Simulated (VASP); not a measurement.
# In (Fmmm) in VASP: a series of runs

In is run at these levels: PBE; tasks: single point.

Everything below comes from runs of VASP 6.6.1. Logs are shortened: lines on timing, memory, paths and dates and some standing lists are left out, and cuts for length are marked.

## 1. The cell of the first run

It takes space group Fmmm (No. 69, orthorhombic). Conventional cell: a = 4.673 Å, b = 4.730 Å, c = 4.858 Å, α = 90.00°, β = 90.00°, γ = 90.00°. Within 4.4 Å of In (site symmetry mmm) lie 12 In at 3.32 to 3.39 Å.

## 2. Single point, PBE (engineering shear strain xy -0.0267, normal strain along z -0.0233)

INCAR

```
SYSTEM = In
ALGO = Fast ; EDIFF = 1E-6
ENCUT = 520 ; GGA = PE
ISIF = 2 ; ISMEAR = 0
LASPH = .True. ; LCHARG = .False.
LREAL = .False. ; LWAVE = .False.
NBANDS = 12 ; NELM = 80
PREC = Accurate ; SIGMA = 0.15
```

KPOINTS

```
k-points
0
Gamma
  18 18 18
  0 0 0
```

POSCAR

```
In
1.0
   -1.7177366470      1.7177366470      2.3363574396
    1.7177366470     -1.7177366470      2.3363574396
    1.6724772910      1.6724772910     -2.3363574396
In
1
Direct
    0.0000000000      0.0000000000      0.0000000000
```

Potentials or basis: VASP PAW PBE potentials, release 64 (In_d).

Command:

```sh
cat potpaw_PBE.64/In_d/POTCAR > POTCAR
mpirun -np 1 vasp_std > vasp.out
```

OUTCAR:

```text
SYSTEM = In
   EDIFF = 1E-6
   ENCUT = 520
   GGA = PE
   ISIF = 2
   ISMEAR = 0
   LASPH = .True.
   LREAL = .False.
   NELM = 80
   PREC = Accurate

 ion  position               nearest neighbor table
   1  0.000  0.000  0.000-

  LATTYP: Found a face centered orthorhombic cell.
 ALAT       =     4.6727148792
 B/A-ratio  =     1.0123622471
 C/A-ratio  =     1.0397580531

  Lattice vectors:

 A1 = (  -0.0452593560,   3.3902139380,   0.0000000000)
 A2 = (  -1.7177366470,   1.7177366470,   2.3363574396)
 A3 = (   1.6724772910,   1.6724772910,   2.3363574396)

Analysis of symmetry for initial positions (statically):
=====================================================================
 Subroutine PRICEL returns:
 Original cell was already a primitive cell.

 Routine SETGRP: Setting up the symmetry group for a
 face centered orthorhombic supercell.

 Subroutine GETGRP returns: Found  8 space group operations
 (whereof  8 operations were pure point group operations)
 out of a pool of  8 trial point group operations.

The static configuration has the point symmetry D_2h.

Analysis of symmetry for dynamics (positions and initial velocities):
=====================================================================
 Subroutine PRICEL returns:
 Original cell was already a primitive cell.

 Routine SETGRP: Setting up the symmetry group for a
 face centered orthorhombic supercell.

 Subroutine GETGRP returns: Found  8 space group operations
 (whereof  8 operations were pure point group operations)
 out of a pool of  8 trial point group operations.

The dynamic configuration has the point symmetry D_2h.

 Subroutine INISYM returns: Found  8 space group operations
 (whereof  8 operations are pure point group operations),
 and found     1 'primitive' translations

----------------------------------------------------------------------------------------

                                     Primitive cell

  volume of cell :      26.8483

  direct lattice vectors                    reciprocal lattice vectors
    -1.717736647  1.717736647  2.336357440     0.003938507  0.295019215  0.214008350
     1.717736647 -1.717736647  2.336357440     0.295019215  0.003938507  0.214008350
     1.672477291  1.672477291 -2.336357440     0.298957721  0.298957721  0.000000000

  length of vectors
     3.370430902  3.370430902  3.324594210     0.364487891  0.364487891  0.422790064

  position of ions in fractional coordinates (direct lattice)
     0.000000000  0.000000000  0.000000000

  ion indices of the primitive-cell ions
   primitive index   ion index
                 1           1

----------------------------------------------------------------------------------------

 KPOINTS: k-points

Automatic generation of k-mesh.
 Grid dimensions read from file:
 generate k-points for:   18   18   18

 Generating k-lattice:

  Cartesian coordinates                     Fractional coordinates (reciprocal lattice)
     0.000218806  0.016389956  0.011889353     0.055555556  0.000000000  0.000000000
     0.016389956  0.000218806  0.011889353     0.000000000  0.055555556  0.000000000
     0.016608762  0.016608762  0.000000000     0.000000000  0.000000000  0.055555556

  Length of vectors
     0.020249327  0.020249327  0.023488337

  Shift w.r.t. Gamma in fractional coordinates (k-lattice)
     0.000000000  0.000000000  0.000000000

 Subroutine IBZKPT returns following result:
 ===========================================

 Found    865 irreducible k-points:

 Following reciprocal coordinates:
            Coordinates               Weight
  0.000000  0.000000  0.000000      1.000000
  0.055556  0.000000 -0.000000      8.000000
  0.111111  0.000000 -0.000000      8.000000
  0.166667  0.000000 -0.000000      8.000000
  0.222222  0.000000 -0.000000      8.000000
  0.277778 -0.000000  0.000000      8.000000
[... 16 lines left out ...]
 -0.277778  0.055556  0.000000      8.000000
 -0.222222  0.055556  0.000000      8.000000
 [... further k-points ...]
   k-points           NKPTS =    865   k-points in BZ     NKDIM =    865   number of bands    NBANDS=     12
   number of dos      NEDOS =    301   number of ions     NIONS =      1
   total plane-waves  NPLWV =  21952
   dimension x,y,z NGX =    28 NGY =   28 NGZ =   28
   dimension x,y,z NGXF=    56 NGYF=   56 NGZF=   56
   ions per type =               1
   NGX,Y,Z   is equivalent  to a cutoff of  13.81, 13.81, 14.00 a.u.
   NGXF,Y,Z  is equivalent  to a cutoff of  27.62, 27.62, 28.00 a.u.
 SYSTEM =  In
   PREC   = accura    normal or accurate (medium, high low for compatibility)
   ISTART =      0    job   : 0-new  1-cont  2-samecut
   ICHARG =      2    charge: 1-file 2-atom 10-const
   ISPIN  =      1    spin polarized calculation?
   LNONCOLLINEAR =      F non collinear calculations
   LSORBIT =      F    spin-orbit coupling
   LASPH  =      T    aspherical Exc in radial PAW
   ENCUT  =  520.0 eV  38.22 Ry    6.18 a.u.   6.27  6.27  6.18*2*pi/ulx,y,z
   NELM   =     80;   NELMIN=  2; NELMDL= -5     # of ELM steps
   EDIFF  = 0.1E-05   stopping-criterion for ELM
   LREAL  =      F    real-space projection
   EDIFFG = 0.1E-04   stopping-criterion for IOM
   NSW    =      0    number of steps for IOM
   IBRION =     -1    ionic relax: 0-MD 1-quasi-New 2-CG
   NFREE  =      0    steps in history (QN), initial steepest desc. (CG)
   ISIF   =      2    stress and relaxation
   ISYM   =      2    0-nonsym 1-usesym 2-fastsym
   POTIM  = 0.5000    time-step for ionic-motion
   TEBEG  =    0.0;   TEEND  =   0.0 temperature during run
   PSTRESS=    0.0 pullay stress
   NELECT =      13.0000    total number of electrons
   NUPDOWN=      -1.0000    fix difference up-down
   EMIN   =  10.00;   EMAX   =-10.00  energy-range for DOS
   EFERMI =   0.00;   METHOD = LEGACY
   ISMEAR =     0;   SIGMA  =   0.15  broadening in eV -4-tet -1-fermi 0-gaus
   EFERMI_NEDOS =   21; number of points for ismear=-14 and -15
   IALGO  =     68    algorithm
   IMIX   =      4    mixing-type and parameters
     AMIX     =   0.40;   BMIX     =  1.00
     AMIX_MAG =   1.60;   BMIX_MAG =  1.00
  volume/ion in A,a.u.               =      26.85       181.18
  Fermi-wavevector in a.u.,A,eV,Ry     =   1.285535  2.429309 22.484993  1.652600
  Thomas-Fermi vector in A             =   2.417664
   LORBIT       =      0    0 simple, 1 ext, 2 COOP (PROOUT), +10 PAW based schemes
   GGA     = PE    functional components
   LHFCALC =     F    Hartree Fock is set to
   AEXX    =    0.0000 exact exchange contribution
   IVDW    =     0    specifies the selected vdW correction
   LEPSILON=     F    determine dielectric tensor
   LRPA    =     F    only Hartree local field effects (RPA)
 non-spin polarized calculation
 RMM-DIIS sequential band-by-band and
 Gauss-broadening in eV      SIGMA  =   0.15
  energy-cutoff  :      520.00
  volume of cell :       26.85
 maximum number of plane-waves:       740
 NGX is ok and might be reduce to    28

 number of electron      12.9999999 magnetization

 Free energy of the ion-electron system (eV)
  ---------------------------------------------------
  ext. energy  EPLUGINS =         0.00000000
  ---------------------------------------------------
  free energy    TOTEN  =        -2.56068114 eV

  energy without entropy =       -2.55557818  energy(sigma->0) =       -2.55812966

 E-fermi :   7.2387     XC(G=0): -10.1309

 val. band max:        7.2358553064   @ k =  -0.2778  -0.3333   0.0556
 cond. band min:       7.2424353549   @ k =  -0.1667   0.3889   0.0556
 fundamental gap:      0.0065800485
 Fermi energy:         7.2387272616

 k-point     1 :       0.0000    0.0000    0.0000
  band No.  band energies     occupation
      1      -7.4044      2.00000
      2      -7.3703      2.00000
      3      -7.3561      2.00000
      4      -7.2412      2.00000
      5      -7.1953      2.00000
      6      -2.1345      2.00000
      7      17.5365      0.00000
      8      17.5689      0.00000
      9      17.6326      0.00000
     10      18.7090      0.00000
     11      20.9816      0.00000
     12      21.0489      0.00000

 k-point     2 :       0.0556    0.0000   -0.0000
  band No.  band energies     occupation
      1      -7.4006      2.00000
      2      -7.3675      2.00000
      3      -7.3531      2.00000
      4      -7.2413      2.00000
      5      -7.1966      2.00000
      6      -2.0684      2.00000
      7      16.6825      0.00000
      8      17.4460      0.00000
      9      17.4638      0.00000
     10      18.5437      0.00000
     11      21.2179      0.00000
     12      21.2349      0.00000

 k-point     3 :       0.1111    0.0000   -0.0000
  band No.  band energies     occupation
      1      -7.3933      2.00000
      2      -7.3615      2.00000
      3      -7.3429      2.00000
      4      -7.2394      2.00000
      5      -7.1988      2.00000
      6      -1.8691      2.00000
      7      14.9201      0.00000
      8      17.1107      0.00000
      9      17.1865      0.00000
     10      18.4517      0.00000
     11      21.7453      0.00000
     12      21.7702      0.00000

 k-point     4 :       0.1667    0.0000   -0.0000
  band No.  band energies     occupation
      1      -7.3908      2.00000
      2      -7.3547      2.00000
      3      -7.3289      2.00000
      4      -7.2293      2.00000
      5      -7.1975      2.00000
      6      -1.5344      2.00000
      7      13.0374      0.00000
      8      16.6836      0.00000
      9      16.8710      0.00000
     10      18.3877      0.00000
     11      21.4049      0.00000
     12      22.3191      0.00000

 k-point     5 :       0.2222    0.0000   -0.0000
  band No.  band energies     occupation
      1      -7.3952      2.00000
      2      -7.3531      2.00000
      3      -7.3205      2.00000
      4      -7.2049      2.00000
      5      -7.1859      2.00000
      6      -1.0619      2.00000
      7      11.1926      0.00000
      8      16.2589      0.00000
      9      16.5626      0.00000
     10      18.3256      0.00000
     11      20.7396      0.00000
     12      21.6931      0.00000
[... 228 lines left out ...]
      1      -7.4206      2.00000
      2      -7.3763      2.00000
      3      -7.3270      2.00000
      4      -7.1276      2.00000
      5      -7.1007      2.00000
      6       0.9050      2.00000
      7       6.8355      1.99986
      8      15.1544      0.00000
      9      15.3429      0.00000
     10      17.6182      0.00000
     11      19.7821      0.00000
     12      20.9367      0.00000

 k-point    22 :      -0.3333    0.0556    0.0000
  band No.  band energies     occupation
      1      -7.4146      2.00000
      2      -7.3635      2.00000
      3      -7.3174      2.00000
      4      -7.1657      2.00000
      5      -7.1255      2.00000
      6       0.0704      2.00000
      7       8.4138      0.00000
      8      15.3709      0.00000
      9      15.6501      0.00000
     10      17.7792      0.00000
     11      19.7516      0.00000
     12      21.4682      0.00000

 k-point    23 :      -0.2778    0.0556    0.0000
  band No.  band energies     occupation
      1      -7.4100      2.00000
      2      -7.3500      2.00000
      3      -7.3109      2.00000
      4      -7.2042      2.00000
      5      -7.1524      2.00000
      6      -0.6294      2.00000
      7      10.1069      0.00000
      8      15.5505      0.00000
      9      16.1157      0.00000
     10      18.0666      0.00000
     11      19.7780      0.00000
     12      22.0395      0.00000

 k-point    24 :      -0.2222    0.0556    0.0000
  band No.  band energies     occupation
      1      -7.4086      2.00000
      2      -7.3402      2.00000
      3      -7.3123      2.00000
      4      -7.2349      2.00000
      5      -7.1738      2.00000
      6      -1.1907      2.00000
      7      11.8973      0.00000
      8      15.8188      0.00000
      9      16.5595      0.00000
     10      18.4130      0.00000
     11      19.8900      0.00000
     12      22.0433      0.00000

 [... further k-points ...]
[... 5 lines left out ...]
  --------------------------------------------------------------------------------------
  -------------------------------------------------------------------------------------
  Total        0.1241675      0.1241675      0.1770458      0.0337198     -0.0000000      0.0000000
  in kB        7.4097287      7.4097287     10.5652608      2.0122363     -0.0000000      0.0000000
  external PRESSURE =       8.4615727 kB  Pullay stress =       0.0000000 kB

 VOLUME and BASIS-vectors are now :
 -----------------------------------------------------------------------------
  energy-cutoff  :      520.00
  volume of cell :       26.85
      direct lattice vectors                 reciprocal lattice vectors
    -1.717736647  1.717736647  2.336357440     0.003938507  0.295019215  0.214008350
     1.717736647 -1.717736647  2.336357440     0.295019215  0.003938507  0.214008350
     1.672477291  1.672477291 -2.336357440     0.298957721  0.298957721  0.000000000

 POSITION                                       TOTAL-FORCE (eV/Angst)
 -----------------------------------------------------------------------------------
      0.00000      0.00000      0.00000        -0.000000     -0.000000     -0.000000
 -----------------------------------------------------------------------------------
    total drift:                                0.000000      0.000000      0.000000

  FREE ENERGIE OF THE ION-ELECTRON SYSTEM (eV)
  ---------------------------------------------------
  free  energy   TOTEN  =        -2.5606811439 eV

  energy  without entropy=       -2.5555781780  energy(sigma->0) =       -2.55812966
```

Run time: 5.4 min. Hardware: 1 thread of Oxide Virtual Turin-like, shared host; peak memory 0.34 GiB.

Results:

```yaml
Free_energy: -2.5607 eV
Pressure: 0.8 GPa
Band_gap_on_the_k_mesh: zero (an odd number of electrons rules out a gap without spin polarisation)
```

Caveat: the cell differs from its parent crystal (engineering shear strain xy -0.0267, normal strain along z -0.0233); spin-orbit coupling is left out, which moves the levels of the heavy elements.

## 3. Single point, PBE (engineering shear strain xy -0.0267, normal strain along z +0.0000)

INCAR

```
SYSTEM = In
ALGO     = Fast           ! electronic algorithm
EDIFF    = 1E-6           ! SCF threshold, eV
ENCUT    = 520            ! plane-wave cutoff, eV
GGA      = PE             ! functional
ISIF     = 2              ! what is computed and relaxed
ISMEAR   = 0              ! smearing method
LASPH    = .TRUE.         ! aspherical terms in the spheres
LCHARG   = .FALSE.        ! write CHGCAR
LREAL    = .FALSE.        ! projectors in reciprocal space
LWAVE    = .FALSE.        ! write WAVECAR
NBANDS   = 12             ! bands
NELM     = 60             ! most SCF steps
PREC     = Accurate       ! precision mode
SIGMA    = 0.15           ! smearing width, eV
```

KPOINTS

```
k-points
0
G
  18 18 18
  0 0 0
```

POSCAR

```
In
1.0
   -1.7177366470      1.7177366470      2.3920932114
    1.7177366470     -1.7177366470      2.3920932114
    1.6724772910      1.6724772910     -2.3920932114
In
1
Direct
    0.0000000000      0.0000000000      0.0000000000
```

Potentials or basis: VASP PAW PBE potentials, release 64 (In_d).

Command:

```sh
cat potpaw_PBE.64/In_d/POTCAR > POTCAR
mpirun -np 1 vasp_std > vasp.out
```

Run time: 7.1 min. Hardware: 1 thread of Oxide Virtual Turin-like, shared host; peak memory 0.34 GiB.

Results (log left out):

* Free energy: -2.5632 eV
* Pressure: 0.0 GPa
* Band gap on the k mesh: zero (an odd number of electrons rules out a gap without spin polarisation)

Stress tensor (GPa, compression positive):
```
-0.06  0.23  0.00
 0.23 -0.06  0.00
 0.00  0.00  0.02
```

Levels at points of the mesh, in eV from the Fermi level:
```tsv
k point	band 4	band 5	band 6	band 7	band 8	band 9
(0.00, 0.00, 0.00)	-14.46	-14.43	-9.21	10.10	10.13	10.16
(0.50, 0.00, 0.00)	-14.31	-14.30	-4.30	-3.17	7.85	8.28
(0.50, 0.50, 0.00)	-14.28	-14.27	-2.42	-2.19	4.09	4.15
(0.00, 0.00, 0.50)	-14.28	-14.26	-1.98	-1.94	3.72	3.81
(0.50, 0.50, 0.50)	-14.28	-14.26	-2.16	-2.05	3.84	3.99
```

Caveat: the cell differs from its parent crystal (engineering shear strain xy -0.0267, normal strain along z +0.0000); spin-orbit coupling is left out, which moves the levels of the heavy elements.
